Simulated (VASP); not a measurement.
# SiSeS in VASP: further runs

The runs below take SiSeS through single point, with PBE+D3(BJ).

Everything below comes from runs of VASP 6.6.1. Logs are shortened: lines on timing, memory, paths and dates and some standing lists are left out, and cuts for length are marked.

**1. The cell of the first run**

The cell holds a slab with vacuum, 3 atoms: a = 3.062 Å, b = 3.062 Å, c = 32.000 Å, α = 90.00°, β = 90.00°, γ = 120.00°.

**2. Single point, PBE+D3(BJ)**

Input file INCAR:

```
PREC = Accurate
ENCUT = 400
EDIFF = 1E-6
ISMEAR = 0
SIGMA = 0.1
LREAL = F
LASPH = T
NELM = 120
ALGO = Normal
ISIF = 2
LWAVE = F
LCHARG = T
LDIPOL = T
IDIPOL = 3
DIPOL = 0.5 0.5 0.500
GGA = PE
IVDW = 12
LELF = T
LVHAR = T
LVACPOTAV = T
NBANDS = 15
GGA_COMPAT = F
NELMDL = -8
```

Input file KPOINTS:

```
regular mesh
0
Gamma
  9 9 1
```

Input file POSCAR:

```
SiSeS
1.0
    3.0619665600      0.0000000000      0.0000000000
   -1.5309832800      2.6517408265      0.0000000000
    0.0000000000      0.0000000000     32.0000000000
Si S Se
1 1 1
Direct
    0.0000000000      0.0000000000      0.5000000000
    0.3333333333      0.6666666667      0.5405787626
    0.6666666667      0.3333333333      0.4594212374
```

Potentials or basis: VASP PAW PBE potentials, release 64 (Si, S, Se).

The run is started by

```sh
cat potpaw_PBE.64/Si/POTCAR potpaw_PBE.64/S/POTCAR potpaw_PBE.64/Se/POTCAR > POTCAR
mpirun -np 1 vasp_std > vasp.out
```

OUTCAR:

```text
PREC = Accurate
   ENCUT = 400
   EDIFF = 1E-6
   ISMEAR = 0
   LREAL = F
   LASPH = T
   NELM = 120
   ISIF = 2
   GGA = PE
   IVDW = 12
   NELMDL = -8
 IVDW          = 12

 ion  position               nearest neighbor table
   1  0.000  0.000  0.500-   2 2.19   3 2.19   3 2.19   2 2.19   3 2.19   2 2.19
   2  0.333  0.667  0.541-   1 2.19   1 2.19   1 2.19
   3  0.667  0.333  0.459-   1 2.19   1 2.19   1 2.19

  LATTYP: Found a hexagonal cell.
 ALAT       =     3.0619665600
 C/A-ratio  =    10.4507999591

  Lattice vectors:

 A1 = (   3.0619665600,   0.0000000000,   0.0000000000)
 A2 = (  -1.5309832800,   2.6517408265,   0.0000000000)
 A3 = (   0.0000000000,   0.0000000000,  32.0000000000)

Analysis of symmetry for initial positions (statically):
=====================================================================
 Subroutine PRICEL returns:
 Original cell was already a primitive cell.

 Routine SETGRP: Setting up the symmetry group for a
 hexagonal supercell.

 Subroutine GETGRP returns: Found  6 space group operations
 (whereof  6 operations were pure point group operations)
 out of a pool of 24 trial point group operations.

The static configuration has the point symmetry C_3v.

Analysis of symmetry for dynamics (positions and initial velocities):
=====================================================================
 Subroutine PRICEL returns:
 Original cell was already a primitive cell.

 Routine SETGRP: Setting up the symmetry group for a
 hexagonal supercell.

 Subroutine GETGRP returns: Found  6 space group operations
 (whereof  6 operations were pure point group operations)
 out of a pool of 24 trial point group operations.

The dynamic configuration has the point symmetry C_3v.

 Subroutine INISYM returns: Found  6 space group operations
 (whereof  6 operations are pure point group operations),
 and found     1 'primitive' translations

----------------------------------------------------------------------------------------

                                     Primitive cell

  volume of cell :     259.8253

  direct lattice vectors                    reciprocal lattice vectors
     3.061966560  0.000000000  0.000000000     0.326587499  0.188555380  0.000000000
    -1.530983280  2.651740827  0.000000000     0.000000000  0.377110761  0.000000000
     0.000000000  0.000000000 32.000000000     0.000000000  0.000000000  0.031250000
[... 86 lines left out ...]
   EMIN   =  10.00;   EMAX   =-10.00  energy-range for DOS
   EFERMI =   0.00;   METHOD = LEGACY
   ISMEAR =     0;   SIGMA  =   0.10  broadening in eV -4-tet -1-fermi 0-gaus
   EFERMI_NEDOS =   21; number of points for ismear=-14 and -15
   IALGO  =     38    algorithm
   IMIX   =      4    mixing-type and parameters
     AMIX     =   0.40;   BMIX     =  1.00
     AMIX_MAG =   1.60;   BMIX_MAG =  1.00
  volume/ion in A,a.u.               =      86.61       584.46
  Fermi-wavevector in a.u.,A,eV,Ry     =   0.646479  1.221668  5.686350  0.417935
  Thomas-Fermi vector in A             =   1.714475
   LORBIT       =      0    0 simple, 1 ext, 2 COOP (PROOUT), +10 PAW based schemes
   GGA     = PE    functional components
   LHFCALC =     F    Hartree Fock is set to
   AEXX    =    0.0000 exact exchange contribution
   IVDW    =    12    specifies the selected vdW correction
   LEPSILON=     F    determine dielectric tensor
   LRPA    =     F    only Hartree local field effects (RPA)
 non-spin polarized calculation
 Gauss-broadening in eV      SIGMA  =   0.10
  energy-cutoff  :      400.00
  volume of cell :      259.83
 maximum number of plane-waves:      4779
 NGX is ok and might be reduce to    20
   NGX =  9   NGY =  9   NGZ =105

 number of electron      16.0000001 magnetization

 dipolmoment           0.000000      0.000000      0.027035 electrons x Angstroem

 Free energy of the ion-electron system (eV)
  ---------------------------------------------------
  ext. energy  EPLUGINS =         0.00000000
  ---------------------------------------------------
  free energy    TOTEN  =       -12.57501708 eV

  energy without entropy =      -12.57501708  energy(sigma->0) =      -12.57501708

 E-fermi :  -2.3155     XC(G=0):  -2.2881

 val. band max:       -2.7182464749   @ k =   0.1111   0.0000   0.0000
 cond. band min:      -1.9132902655   @ k =   0.4444  -0.0000   0.0000
 fundamental gap:      0.8049562093
 Fermi energy:        -2.3154914607

 k-point     1 :       0.0000    0.0000    0.0000
  band No.  band energies     occupation
      1     -20.9421      2.00000
      2     -17.6273      2.00000
      3     -10.0740      2.00000
      4      -5.4431      2.00000
      5      -3.5819      2.00000
      6      -3.5819      2.00000
      7      -2.9539      2.00000
      8      -2.9539      2.00000
      9       1.2202      0.00000
     10       2.0626      0.00000
     11       2.1921      0.00000
     12       2.3353      0.00000
     13       2.6131      0.00000
     14       2.6131      0.00000
[... 185 lines left out ...]
      2     -15.8426      2.00000
      3     -12.6804      2.00000
      4      -9.6288      2.00000
      5      -9.2522      2.00000
      6      -9.0211      2.00000
      7      -5.0472      2.00000
      8      -4.8358      2.00000
      9      -0.2302      0.00000
     10       2.8493      0.00000
     11       3.3028      0.00000
     12       4.6360      0.00000
     13       6.5329      0.00000
     14       6.9619      0.00000
     15       6.9976      0.00000

------------------------ aborting loop because EDIFF is reached ----------------------------------------

 Edisp (eV)   -0.98566

 E8    (eV) :    -0.4158

  FORCE on cell =-STRESS in cart. coord.  units (eV):
  Direction    XX          YY          ZZ          XY          YZ          ZX
  --------------------------------------------------------------------------------------
  -------------------------------------------------------------------------------------
  Total      13.10015    13.10015     9.00233     0.00000     0.00000     0.00000
  in kB      80.78028    80.78028    55.51164     0.00000     0.00000     0.00000
  external pressure =       72.36 kB  Pullay stress =        0.00 kB

 VOLUME and BASIS-vectors are now :
 -----------------------------------------------------------------------------
  energy-cutoff  :      400.00
  volume of cell :      259.83
      direct lattice vectors                 reciprocal lattice vectors
     3.061966560  0.000000000  0.000000000     0.326587499  0.188555380  0.000000000
    -1.530983280  2.651740827  0.000000000     0.000000000  0.377110761  0.000000000
     0.000000000  0.000000000 32.000000000     0.000000000  0.000000000  0.031250000

 POSITION                                       TOTAL-FORCE (eV/Angst)
 -----------------------------------------------------------------------------------
      0.00000      0.00000     16.00000        -0.000000     -0.000000      3.131917
     -0.00000      1.76783     17.29852         0.000000      0.000000      1.911221
      1.53098      0.88391     14.70148        -0.000000     -0.000000     -5.043138
 -----------------------------------------------------------------------------------
    total drift:                               -0.000000     -0.000000     -0.000415

  FREE ENERGIE OF THE ION-ELECTRON SYSTEM (eV)
  ---------------------------------------------------
  free  energy   TOTEN  =       -13.5606733507 eV

  energy  without entropy=      -13.5606733500  energy(sigma->0) =      -13.56067335

 vacuum level on the upper side and lower side of the slab         2.651         2.049
```

It took 1.9 min on 1 thread of Intel Xeon 8481C, shared host; peak memory 0.29 GiB.

What came out:

- Free energy: -13.5607 eV
- Largest force: 5.043 eV/Å
- Band gap on the k mesh: 0.80 eV (least direct gap 1.95 eV)
- Dispersion energy per atom: -0.329 eV

Forces in eV/Å, atoms in the order of the input:
```
Si   0.000  0.000  3.132
S    0.000  0.000  1.911
Se   0.000  0.000 -5.043
```

**3. Single point, PBE+D3(BJ)**

This run uses another cell than the first one.

Input file INCAR:

```
SYSTEM = SiSeS
ALGO     = Normal         ! electronic algorithm
DIPOL    = 0.5 0.5 0.518
EDIFF    = 1E-6           ! SCF threshold, eV
ENCUT    = 400            ! plane-wave cutoff, eV
GGA      = PE             ! functional
GGA_COMPAT= .False.      
IDIPOL   = 3            
ISIF     = 2              ! what is computed and relaxed
ISMEAR   = 0              ! smearing method
IVDW     = 12             ! dispersion correction
LASPH    = .True.         ! aspherical terms in the spheres
LCHARG   = .False.        ! write CHGCAR
LDIPOL   = .True.       
LREAL    = .False.        ! projectors in reciprocal space
LWAVE    = .False.        ! write WAVECAR
NBANDS   = 15             ! bands
NELM     = 120            ! most SCF steps
NELMDL   = -8           
PREC     = Accurate       ! precision mode
SIGMA    = 0.05           ! smearing width, eV
```

Input file KPOINTS:

```
k-points
0
Gamma
  9 9 1
  0 0 0
```

Input file POSCAR:

```
SiSeS
1.0
    3.3749372877      0.0000000000      0.0000000000
   -1.6874686438      2.9227814273      0.0000000000
    0.0000000000      0.0000000000     23.0208509056
Si S Se
1 1 1
Direct
    0.0000000000      0.0000000000      0.5153549236
    0.3333333333      0.6666666667      0.4587330632
    0.6666666667      0.3333333333      0.5786428556
```

Potentials or basis: VASP PAW PBE potentials, release 64 (Si, S, Se).

The run is started by

```sh
cat potpaw_PBE.64/Si/POTCAR potpaw_PBE.64/S/POTCAR potpaw_PBE.64/Se/POTCAR > POTCAR
mpirun -np 1 vasp_std > vasp.out
```

OUTCAR:

```text
SYSTEM = SiSeS
   EDIFF = 1E-6
   ENCUT = 400
   GGA = PE
   ISIF = 2
   ISMEAR = 0
   IVDW = 12
   LASPH = .True.
   LREAL = .False.
   NELM = 120
   NELMDL = -8
   PREC = Accurate
 IVDW          = 12

 ion  position               nearest neighbor table
   1  0.000  0.000  0.515-   2 2.34   2 2.34   2 2.34   3 2.43   3 2.43   3 2.43
   2  0.333  0.667  0.459-   1 2.34   1 2.34   1 2.34
   3  0.667  0.333  0.579-   1 2.43   1 2.43   1 2.43

  LATTYP: Found a hexagonal cell.
 ALAT       =     3.3749372877
 C/A-ratio  =     6.8211196070

  Lattice vectors:

 A1 = (   3.3749372877,   0.0000000000,   0.0000000000)
 A2 = (  -1.6874686438,   2.9227814273,   0.0000000000)
 A3 = (   0.0000000000,   0.0000000000,  23.0208509056)

Analysis of symmetry for initial positions (statically):
=====================================================================
 Subroutine PRICEL returns:
 Original cell was already a primitive cell.

 Routine SETGRP: Setting up the symmetry group for a
 hexagonal supercell.

 Subroutine GETGRP returns: Found  6 space group operations
 (whereof  6 operations were pure point group operations)
 out of a pool of 24 trial point group operations.

The static configuration has the point symmetry C_3v.

Analysis of symmetry for dynamics (positions and initial velocities):
=====================================================================
 Subroutine PRICEL returns:
 Original cell was already a primitive cell.

 Routine SETGRP: Setting up the symmetry group for a
 hexagonal supercell.

 Subroutine GETGRP returns: Found  6 space group operations
 (whereof  6 operations were pure point group operations)
 out of a pool of 24 trial point group operations.

The dynamic configuration has the point symmetry C_3v.

 Subroutine INISYM returns: Found  6 space group operations
 (whereof  6 operations are pure point group operations),
 and found     1 'primitive' translations

----------------------------------------------------------------------------------------

                                     Primitive cell

  volume of cell :     227.0824

  direct lattice vectors                    reciprocal lattice vectors
     3.374937288  0.000000000  0.000000000     0.296301802  0.171069925  0.000000000
    -1.687468644  2.922781427  0.000000000     0.000000000  0.342139850  0.000000000
     0.000000000  0.000000000 23.020850906     0.000000000  0.000000000  0.043438881

  length of vectors
     3.374937288  3.374937288 23.020850906     0.342139850  0.342139850  0.043438881

  position of ions in fractional coordinates (direct lattice)
     0.000000000  0.000000000  0.515354924
     0.333333333  0.666666667  0.458733063
     0.666666667  0.333333333  0.578642856

  ion indices of the primitive-cell ions
   primitive index   ion index
                 1           1
                 2           2
                 3           3

----------------------------------------------------------------------------------------

 KPOINTS: k-points

Automatic generation of k-mesh.
 Grid dimensions read from file:
 generate k-points for:    9    9    1

 Generating k-lattice:

[... 38 lines left out ...]
 SYSTEM =  SiSeS
   PREC   = accura    normal or accurate (medium, high low for compatibility)
   ISTART =      0    job   : 0-new  1-cont  2-samecut
   ICHARG =      2    charge: 1-file 2-atom 10-const
   ISPIN  =      1    spin polarized calculation?
   LNONCOLLINEAR =      F non collinear calculations
   LSORBIT =      F    spin-orbit coupling
   LASPH  =      T    aspherical Exc in radial PAW
   ENCUT  =  400.0 eV  29.40 Ry    5.42 a.u.   5.50  5.50 37.54*2*pi/ulx,y,z
   NELM   =    120;   NELMIN=  2; NELMDL= -8     # of ELM steps
   EDIFF  = 0.1E-05   stopping-criterion for ELM
   LREAL  =      F    real-space projection
   EDIFFG = 0.1E-04   stopping-criterion for IOM
   NSW    =      0    number of steps for IOM
   IBRION =     -1    ionic relax: 0-MD 1-quasi-New 2-CG
   NFREE  =      0    steps in history (QN), initial steepest desc. (CG)
   ISIF   =      2    stress and relaxation
   ISYM   =      2    0-nonsym 1-usesym 2-fastsym
   POTIM  = 0.5000    time-step for ionic-motion
   TEBEG  =    0.0;   TEEND  =   0.0 temperature during run
   PSTRESS=    0.0 pullay stress
   NELECT =      16.0000    total number of electrons
   NUPDOWN=      -1.0000    fix difference up-down
   EMIN   =  10.00;   EMAX   =-10.00  energy-range for DOS
   EFERMI =   0.00;   METHOD = LEGACY
   ISMEAR =     0;   SIGMA  =   0.05  broadening in eV -4-tet -1-fermi 0-gaus
   EFERMI_NEDOS =   21; number of points for ismear=-14 and -15
   IALGO  =     38    algorithm
   IMIX   =      4    mixing-type and parameters
     AMIX     =   0.40;   BMIX     =  1.00
     AMIX_MAG =   1.60;   BMIX_MAG =  1.00
  volume/ion in A,a.u.               =      75.69       510.81
  Fermi-wavevector in a.u.,A,eV,Ry     =   0.676167  1.277770  6.220600  0.457201
  Thomas-Fermi vector in A             =   1.753399
   LORBIT       =      0    0 simple, 1 ext, 2 COOP (PROOUT), +10 PAW based schemes
   GGA     = PE    functional components
   LHFCALC =     F    Hartree Fock is set to
   AEXX    =    0.0000 exact exchange contribution
   IVDW    =    12    specifies the selected vdW correction
   LEPSILON=     F    determine dielectric tensor
   LRPA    =     F    only Hartree local field effects (RPA)
 non-spin polarized calculation
 Gauss-broadening in eV      SIGMA  =   0.05
  energy-cutoff  :      400.00
  volume of cell :      227.08
 maximum number of plane-waves:      4215
 NGX is ok and might be reduce to    24
   NGX = 11   NGY = 11   NGZ = 75

 dipolmoment           0.000000      0.000000      0.000004 electrons x Angstroem

 number of electron      16.0000001 magnetization

 dipolmoment           0.000000      0.000000     -0.016586 electrons x Angstroem

 Free energy of the ion-electron system (eV)
  ---------------------------------------------------
  ext. energy  EPLUGINS =         0.00000000
  ---------------------------------------------------
  free energy    TOTEN  =       -14.27422624 eV

  energy without entropy =      -14.27422624  energy(sigma->0) =      -14.27422624

 E-fermi :  -2.6994     XC(G=0):  -2.9691

 val. band max:       -2.9316015612   @ k =   0.1111   0.0000   0.0000
 cond. band min:      -2.2093071788   @ k =   0.4444  -0.0000   0.0000
 fundamental gap:      0.7222943824
 Fermi energy:        -2.6994178965

 k-point     1 :       0.0000    0.0000    0.0000
  band No.  band energies     occupation
      1     -18.3913      2.00000
      2     -16.0990      2.00000
      3      -8.9934      2.00000
      4      -4.5953      2.00000
      5      -4.1811      2.00000
      6      -4.1811      2.00000
      7      -2.9600      2.00000
      8      -2.9600      2.00000
      9      -0.1803      0.00000
     10       1.0295      0.00000
     11       1.6204      0.00000
     12       1.6204      0.00000
     13       2.1804      0.00000
     14       2.5140      0.00000
[... 185 lines left out ...]
      2     -15.1217      2.00000
      3     -11.3829      2.00000
      4      -8.2265      2.00000
      5      -7.9126      2.00000
      6      -7.6092      2.00000
      7      -4.5074      2.00000
      8      -4.2791      2.00000
      9      -0.6493      0.00000
     10       2.7237      0.00000
     11       2.9158      0.00000
     12       3.9452      0.00000
     13       5.5467      0.00000
     14       5.6697      0.00000
     15       6.2487      0.00000

------------------------ aborting loop because EDIFF is reached ----------------------------------------

 vacuum level on the upper side and lower side of the slab       (xc-potential included)        -0.156         0.140

 Edisp (eV)   -0.79636

 E8    (eV) :    -0.3372

  FORCE on cell =-STRESS in cart. coord.  units (eV):
  Direction    XX          YY          ZZ          XY          YZ          ZX
  --------------------------------------------------------------------------------------
  -------------------------------------------------------------------------------------
  Total      -0.01770    -0.01770    -0.00743    -0.00000     0.00000     0.00000
  in kB      -0.12490    -0.12490    -0.05241    -0.00000     0.00000     0.00000
  external pressure =       -0.10 kB  Pullay stress =        0.00 kB

 VOLUME and BASIS-vectors are now :
 -----------------------------------------------------------------------------
  energy-cutoff  :      400.00
  volume of cell :      227.08
      direct lattice vectors                 reciprocal lattice vectors
     3.374937288  0.000000000  0.000000000     0.296301802  0.171069925  0.000000000
    -1.687468644  2.922781427  0.000000000     0.000000000  0.342139850  0.000000000
     0.000000000  0.000000000 23.020850906     0.000000000  0.000000000  0.043438881

 POSITION                                       TOTAL-FORCE (eV/Angst)
 -----------------------------------------------------------------------------------
      0.00000      0.00000     11.86391        -0.000000      0.000000     -0.034106
     -0.00000      1.94852     10.56043         0.000000     -0.000000      0.013582
      1.68747      0.97426     13.32085        -0.000000     -0.000000      0.020525
 -----------------------------------------------------------------------------------
    total drift:                               -0.000000      0.000000      0.000403

  FREE ENERGIE OF THE ION-ELECTRON SYSTEM (eV)
  ---------------------------------------------------
  free  energy   TOTEN  =       -15.0705858069 eV

  energy  without entropy=      -15.0705858069  energy(sigma->0) =      -15.07058581

 vacuum level on the upper side and lower side of the slab         2.591         2.928
```

It took 64 s on 1 thread of Intel Xeon (Emerald Rapids), shared host; peak memory 0.29 GiB.

What came out:

```
Free energy                : -15.0706 eV
Largest force              : 0.034 eV/Å
Band gap on the k mesh     : 0.72 eV (least direct gap 1.48 eV)
Dispersion energy per atom : -0.265 eV
```

Forces in eV/Å, atoms in the order of the input:
```
Si   0.000  0.000 -0.034
S    0.000  0.000  0.014
Se   0.000  0.000  0.021
```

Levels at points of the mesh, in eV from the valence-band top:
| k point | band 4 | band 5 | band 6 | band 7 | band 8 | band 9 | band 10 | band 11 | band 12 | band 13 |
| --- | --- | --- | --- | --- | --- | --- | --- | --- | --- | --- |
| (0.00, 0.00, 0.00) | -1.66 | -1.25 | -1.25 | -0.03 | -0.03 | 2.75 | 3.96 | 4.55 | 4.55 | 5.11 |

Caveat: semilocal functionals underestimate gaps, and a narrow one can read as zero.
